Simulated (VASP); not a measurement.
# P (Cmce) in VASP: single point with r2SCAN

Aim: the single point of P with r2SCAN.

Everything below comes from runs of VASP 6.6.1. Logs are shortened: lines on timing, memory, paths and dates and some standing lists are left out, and cuts for length are marked.

**1. The cell of the first run**

The structure is orthorhombic, space group Cmce (No. 64). Conventional cell: a = 3.300 Å, b = 11.016 Å, c = 4.556 Å, α = 90.00°, β = 90.00°, γ = 90.00°. Within 2.9 Å of P (site symmetry m) lie 3 P at 2.21 to 2.25 Å.

**2. Single point, r2SCAN**

Contents of POSCAR:

```
P
1.0
    1.6497776598     -5.5079500451      0.0000000000
    1.6497776598      5.5079500451      0.0000000000
    0.0000000000      0.0000000000      4.5555625239
P
4
Direct
    0.0954691687      0.9045308313      0.9115478029
    0.5954691687      0.4045308313      0.5884521971
    0.9045308313      0.0954691687      0.0884521971
    0.4045308313      0.5954691687      0.4115478029
```

Contents of INCAR.step1:

```
SYSTEM = P
PREC = Accurate
ENCUT = 520
ISMEAR = 0
SIGMA = 0.01
LREAL = .FALSE.
LASPH = .TRUE.
NELM = 80
NBANDS = 18
GGA = PE
ALGO = Normal
EDIFF = 1E-4
LWAVE = .TRUE.
LCHARG = .FALSE.
```

Contents of INCAR.step2:

```
SYSTEM = P
PREC = Accurate
ENCUT = 520
EDIFF = 1E-6
ISMEAR = 0
SIGMA = 0.01
LREAL = .FALSE.
LASPH = .TRUE.
NELM = 80
ALGO = Normal
ISIF = 2
LWAVE = .FALSE.
LCHARG = .TRUE.
METAGGA = R2SCAN
LMIXTAU = .TRUE.
LELF = .TRUE.
LVHAR = .TRUE.
NBANDS = 18
ISTART = 1
```

Contents of KPOINTS:

```
Automatic mesh
0
G
  12 12 8
  0 0 0
```

Potentials or basis: VASP PAW PBE potentials, release 64 (P).

Command:

```
$ cat potpaw_PBE.64/P/POTCAR > POTCAR
$ cp INCAR.step1 INCAR
$ mpirun -np 1 vasp_std > vasp.out
$ cp INCAR.step2 INCAR
$ mpirun -np 1 vasp_std > vasp.out
```

OUTCAR:

```text
SYSTEM = P
   PREC = Accurate
   ENCUT = 520
   EDIFF = 1E-6
   ISMEAR = 0
   LREAL = .FALSE.
   LASPH = .TRUE.
   NELM = 80
   ISIF = 2
   METAGGA = R2SCAN
   ISTART = 1

 ion  position               nearest neighbor table
   1  0.095  0.905  0.912-   2 2.21   2 2.21   3 2.25
   2  0.595  0.405  0.588-   1 2.21   1 2.21   4 2.25
   3  0.905  0.095  0.088-   4 2.21   4 2.21   1 2.25
   4  0.405  0.595  0.412-   3 2.21   3 2.21   2 2.25

  LATTYP: Found a base centered orthorhombic cell.
 ALAT       =     3.2995553196
 B/A-ratio  =     3.3386014245
 C/A-ratio  =     1.3806595382

  Lattice vectors:

 A1 = (   1.6497776598,  -5.5079500451,   0.0000000000)
 A2 = (   1.6497776598,   5.5079500451,   0.0000000000)
 A3 = (   0.0000000000,   0.0000000000,   4.5555625239)

Analysis of symmetry for initial positions (statically):
=====================================================================
 Subroutine PRICEL returns:
 Original cell was already a primitive cell.

 Routine SETGRP: Setting up the symmetry group for a
 base centered orthorhombic supercell.

 Subroutine GETGRP returns: Found  8 space group operations
 (whereof  4 operations were pure point group operations)
 out of a pool of  8 trial point group operations.

The static configuration has the point symmetry C_2h.
 The point group associated with its full space group is D_2h.

Analysis of symmetry for dynamics (positions and initial velocities):
=====================================================================
 Subroutine PRICEL returns:
 Original cell was already a primitive cell.

 Routine SETGRP: Setting up the symmetry group for a
 base centered orthorhombic supercell.

 Subroutine GETGRP returns: Found  8 space group operations
 (whereof  4 operations were pure point group operations)
 out of a pool of  8 trial point group operations.

The dynamic configuration has the point symmetry C_2h.
 The point group associated with its full space group is D_2h.

 Subroutine INISYM returns: Found  8 space group operations
 (whereof  4 operations are pure point group operations),
 and found     1 'primitive' translations

----------------------------------------------------------------------------------------

                                     Primitive cell

  volume of cell :      82.7918

  direct lattice vectors                    reciprocal lattice vectors
     1.649777660 -5.507950045  0.000000000     0.303071142 -0.090777875  0.000000000
     1.649777660  5.507950045  0.000000000     0.303071142  0.090777875  0.000000000
     0.000000000  0.000000000  4.555562524     0.000000000  0.000000000  0.219511859

  length of vectors
     5.749719995  5.749719995  4.555562524     0.316374367  0.316374367  0.219511859

  position of ions in fractional coordinates (direct lattice)
     0.095469169  0.904530831  0.911547803
     0.595469169  0.404530831  0.588452197
     0.904530831  0.095469169  0.088452197
     0.404530831  0.595469169  0.411547803

  ion indices of the primitive-cell ions
   primitive index   ion index
                 1           1
                 2           2
                 3           3
                 4           4

----------------------------------------------------------------------------------------

 KPOINTS: Automatic mesh

Automatic generation of k-mesh.
 Grid dimensions read from file:
 generate k-points for:   12   12    8

 Generating k-lattice:

  Cartesian coordinates                     Fractional coordinates (reciprocal lattice)
     0.025255929 -0.007564823  0.000000000     0.083333333  0.000000000  0.000000000
     0.025255929  0.007564823  0.000000000     0.000000000  0.083333333  0.000000000
     0.000000000  0.000000000  0.027438982     0.000000000  0.000000000  0.125000000

  Length of vectors
     0.026364531  0.026364531  0.027438982

  Shift w.r.t. Gamma in fractional coordinates (k-lattice)
     0.000000000  0.000000000  0.000000000

 Subroutine IBZKPT returns following result:
 ===========================================

 Found    215 irreducible k-points:

 Following reciprocal coordinates:
            Coordinates               Weight
  0.000000  0.000000  0.000000      1.000000
  0.083333 -0.000000  0.000000      4.000000
  0.166667 -0.000000  0.000000      4.000000
  0.250000  0.000000  0.000000      4.000000
  0.333333 -0.000000  0.000000      4.000000
  0.416667 -0.000000  0.000000      4.000000
[... 16 lines left out ...]
  0.500000  0.166667  0.000000      4.000000
 -0.416667  0.166667  0.000000      4.000000
 [... further k-points ...]
   k-points           NKPTS =    215   k-points in BZ     NKDIM =    215   number of bands    NBANDS=     18
   number of dos      NEDOS =    301   number of ions     NIONS =      4
   total plane-waves  NPLWV =  82944
   dimension x,y,z NGX =    48 NGY =   48 NGZ =   36
   dimension x,y,z NGXF=    96 NGYF=   96 NGZF=   72
   ions per type =               4
   NGX,Y,Z   is equivalent  to a cutoff of  13.88, 13.88, 13.14 a.u.
   NGXF,Y,Z  is equivalent  to a cutoff of  27.76, 27.76, 26.27 a.u.
 SYSTEM =  P
   PREC   = accura    normal or accurate (medium, high low for compatibility)
   ISTART =      1    job   : 0-new  1-cont  2-samecut
   ICHARG =      0    charge: 1-file 2-atom 10-const
   ISPIN  =      1    spin polarized calculation?
   LNONCOLLINEAR =      F non collinear calculations
   LSORBIT =      F    spin-orbit coupling
   LASPH  =      T    aspherical Exc in radial PAW
   ENCUT  =  520.0 eV  38.22 Ry    6.18 a.u.  10.69 10.69  8.47*2*pi/ulx,y,z
   NELM   =     80;   NELMIN=  2; NELMDL=  0     # of ELM steps
   EDIFF  = 0.1E-05   stopping-criterion for ELM
   LREAL  =      F    real-space projection
   EDIFFG = 0.1E-04   stopping-criterion for IOM
   NSW    =      0    number of steps for IOM
   IBRION =     -1    ionic relax: 0-MD 1-quasi-New 2-CG
   NFREE  =      0    steps in history (QN), initial steepest desc. (CG)
   ISIF   =      2    stress and relaxation
   ISYM   =      2    0-nonsym 1-usesym 2-fastsym
   POTIM  = 0.5000    time-step for ionic-motion
   TEBEG  =    0.0;   TEEND  =   0.0 temperature during run
   PSTRESS=    0.0 pullay stress
   NELECT =      20.0000    total number of electrons
   NUPDOWN=      -1.0000    fix difference up-down
   EMIN   =  10.00;   EMAX   =-10.00  energy-range for DOS
   EFERMI =   0.00;   METHOD = LEGACY
   ISMEAR =     0;   SIGMA  =   0.01  broadening in eV -4-tet -1-fermi 0-gaus
   EFERMI_NEDOS =   21; number of points for ismear=-14 and -15
   IALGO  =     38    algorithm
   IMIX   =      4    mixing-type and parameters
     AMIX     =   0.40;   BMIX     =  1.00
     AMIX_MAG =   1.60;   BMIX_MAG =  1.00
  volume/ion in A,a.u.               =      20.70       139.68
  Fermi-wavevector in a.u.,A,eV,Ry     =   1.019582  1.926731 14.143915  1.039548
  Thomas-Fermi vector in A             =   2.153104
   LORBIT       =      0    0 simple, 1 ext, 2 COOP (PROOUT), +10 PAW based schemes
   METAGGA = R2SCAN    functional components
   LHFCALC =     F    Hartree Fock is set to
   AEXX    =    0.0000 exact exchange contribution
   IVDW    =     0    specifies the selected vdW correction
   LEPSILON=     F    determine dielectric tensor
   LRPA    =     F    only Hartree local field effects (RPA)
 non-spin polarized calculation
 Gauss-broadening in eV      SIGMA  =   0.01
  energy-cutoff  :      520.00
  volume of cell :       82.79
 maximum number of plane-waves:      2260
 NGX is ok and might be reduce to    48

 number of electron      20.0000001 magnetization

 Free energy of the ion-electron system (eV)
  ---------------------------------------------------
  ext. energy  EPLUGINS =         0.00000000
  ---------------------------------------------------
  free energy    TOTEN  =       -35.92302001 eV

  energy without entropy =      -35.92302001  energy(sigma->0) =      -35.92302001

 E-fermi :   5.7285     XC(G=0):  -9.8067

 val. band max:        5.6382699604   @ k =   0.5000   0.5000   0.0000
 cond. band min:       5.9037692917   @ k =   0.5000   0.5000   0.0000
 fundamental gap:      0.2654993313
 Fermi energy:         5.7284554097

 k-point     1 :       0.0000    0.0000    0.0000
  band No.  band energies     occupation
      1     -10.8714      2.00000
      2      -8.0240      2.00000
      3      -4.5721      2.00000
      4      -1.3725      2.00000
      5       0.5288      2.00000
      6       0.5967      2.00000
[... 10 lines left out ...]
     17      13.0039      0.00000
     18      13.4189      0.00000

 k-point     2 :       0.0833   -0.0000    0.0000
  band No.  band energies     occupation
      1     -10.7820      2.00000
      2      -7.9381      2.00000
      3      -4.6077      2.00000
      4      -1.2947      2.00000
      5       0.3845      2.00000
      6       0.6630      2.00000
[... 10 lines left out ...]
     17      12.6628      0.00000
     18      13.0084      0.00000

 k-point     3 :       0.1667   -0.0000    0.0000
  band No.  band energies     occupation
      1     -10.5153      2.00000
      2      -7.6806      2.00000
      3      -4.7712      2.00000
      4      -1.0687      2.00000
      5      -0.2660      2.00000
      6       0.0459      2.00000
[... 10 lines left out ...]
     17      11.2742      0.00000
     18      12.9055      0.00000

 k-point     4 :       0.2500    0.0000    0.0000
  band No.  band energies     occupation
      1     -10.0754      2.00000
      2      -7.2520      2.00000
      3      -5.2004      2.00000
      4      -1.4098      2.00000
      5      -0.7221      2.00000
      6      -0.5792      2.00000
[... 10 lines left out ...]
     17      11.5919      0.00000
     18      12.8093      0.00000

 k-point     5 :       0.3333   -0.0000    0.0000
  band No.  band energies     occupation
      1      -9.4705      2.00000
      2      -6.6536      2.00000
      3      -5.9486      2.00000
      4      -2.6768      2.00000
      5      -0.7271      2.00000
      6      -0.3309      2.00000
[... 10 lines left out ...]
     17      12.7742      0.00000
     18      12.7799      0.00000

 k-point     6 :       0.4167   -0.0000    0.0000
  band No.  band energies     occupation
      1      -8.7151      2.00000
      2      -6.8810      2.00000
      3      -5.8878      2.00000
      4      -3.8816      2.00000
      5      -0.5122      2.00000
      6      -0.0824      2.00000
[... 10 lines left out ...]
     17      12.4080      0.00000
     18      12.6781      0.00000

 k-point     7 :       0.5000    0.0000    0.0000
  band No.  band energies     occupation
      1      -7.8354      2.00000
      2      -7.8354      2.00000
      3      -4.9602      2.00000
      4      -4.9602      2.00000
      5      -0.1906      2.00000
      6      -0.1906      2.00000
[... 10 lines left out ...]
     17      12.4397      0.00000
     18      12.4397      0.00000

 k-point     8 :       0.0833    0.0833    0.0000
  band No.  band energies     occupation
      1     -10.5230      2.00000
      2      -7.6606      2.00000
      3      -4.7740      2.00000
      4      -1.0983      2.00000
      5      -0.2502      2.00000
      6       0.0387      2.00000
[... 10 lines left out ...]
     17      11.2498      0.00000
     18      13.7196      0.00000
[... 229 lines left out ...]
     17      12.5139      0.00000
     18      13.9369      0.00000

 k-point    20 :       0.2500    0.1667    0.0000
  band No.  band energies     occupation
      1      -8.7527      2.00000
      2      -6.8504      2.00000
      3      -5.7857      2.00000
      4      -3.9733      2.00000
      5      -0.5086      2.00000
      6      -0.1722      2.00000
[... 10 lines left out ...]
     17      12.2053      0.00000
     18      13.4090      0.00000

 k-point    21 :       0.3333    0.1667    0.0000
  band No.  band energies     occupation
      1      -7.8779      2.00000
      2      -7.7904      2.00000
      3      -5.0805      2.00000
      4      -4.8387      2.00000
      5      -0.2332      2.00000
      6      -0.1532      2.00000
[... 10 lines left out ...]
     17      12.3960      0.00000
     18      12.7391      0.00000

 k-point    22 :       0.4167    0.1667    0.0000
  band No.  band energies     occupation
      1      -8.6605      2.00000
      2      -6.9208      2.00000
      3      -6.0268      2.00000
      4      -3.7534      2.00000
      5      -0.5221      2.00000
      6       0.0445      2.00000
[... 10 lines left out ...]
     17      12.3374      0.00000
     18      12.7534      0.00000

 k-point    23 :       0.5000    0.1667    0.0000
  band No.  band energies     occupation
      1      -9.4117      2.00000
      2      -6.8002      2.00000
      3      -5.9752      2.00000
      4      -2.5613      2.00000
      5      -0.7293      2.00000
      6      -0.1133      2.00000
[... 10 lines left out ...]
     17      12.3637      0.00000
     18      12.5846      0.00000

 k-point    24 :      -0.4167    0.1667    0.0000
  band No.  band energies     occupation
      1     -10.0177      2.00000
      2      -7.3953      2.00000
      3      -5.2034      2.00000
      4      -1.3461      2.00000
      5      -0.5842      2.00000
      6      -0.4827      2.00000
[... 10 lines left out ...]
     17      11.5430      0.00000
     18      11.8568      0.00000

 [... further k-points ...]
[... 5 lines left out ...]
  --------------------------------------------------------------------------------------
  -------------------------------------------------------------------------------------
  Total       -0.3452218     -0.2676253     -0.3592098      0.0000000     -0.0000000      0.0000000
  in kB       -6.6806914     -5.1790533     -6.9513842      0.0000000     -0.0000000      0.0000000
  external PRESSURE =      -6.2703763 kB  Pullay stress =       0.0000000 kB

 VOLUME and BASIS-vectors are now :
 -----------------------------------------------------------------------------
  energy-cutoff  :      520.00
  volume of cell :       82.79
      direct lattice vectors                 reciprocal lattice vectors
     1.649777660 -5.507950045  0.000000000     0.303071142 -0.090777875  0.000000000
     1.649777660  5.507950045  0.000000000     0.303071142  0.090777875  0.000000000
     0.000000000  0.000000000  4.555562524     0.000000000  0.000000000  0.219511859

 POSITION                                       TOTAL-FORCE (eV/Angst)
 -----------------------------------------------------------------------------------
      1.64978      4.45627      4.15261         0.000000      0.061283     -0.079473
      1.64978     -1.05168      2.68073         0.000000      0.061283      0.079473
      1.64978     -4.45627      0.40295         0.000000     -0.061283      0.079473
      1.64978      1.05168      1.87483         0.000000     -0.061283     -0.079473
 -----------------------------------------------------------------------------------
    total drift:                                0.000000      0.000000     -0.000000

  FREE ENERGIE OF THE ION-ELECTRON SYSTEM (eV)
  ---------------------------------------------------
  free  energy   TOTEN  =       -35.9230200131 eV

  energy  without entropy=      -35.9230200131  energy(sigma->0) =      -35.92302001
```

Run time: 11 min. Hardware: 1 thread of Intel Xeon 6975P-C (Granite Rapids), shared host; peak memory 0.44 GiB.

Results:

```
Free energy            : -35.9230 eV
Pressure               : -0.6 GPa
Largest force          : 0.100 eV/Å
Band gap on the k mesh : 0.27 eV
```

Forces in eV/Å, atoms in the order of the input:
```
P    0.000  0.061 -0.079
P    0.000  0.061  0.079
P    0.000 -0.061  0.079
P    0.000 -0.061 -0.079
```

Stress tensor (GPa, compression positive):
```
-0.67  0.00  0.00
 0.00 -0.52  0.00
 0.00  0.00 -0.70
```

Caveat: the PAW data sets were made with another functional, which shifts forces and pressure a little. A k mesh can miss the band edges.
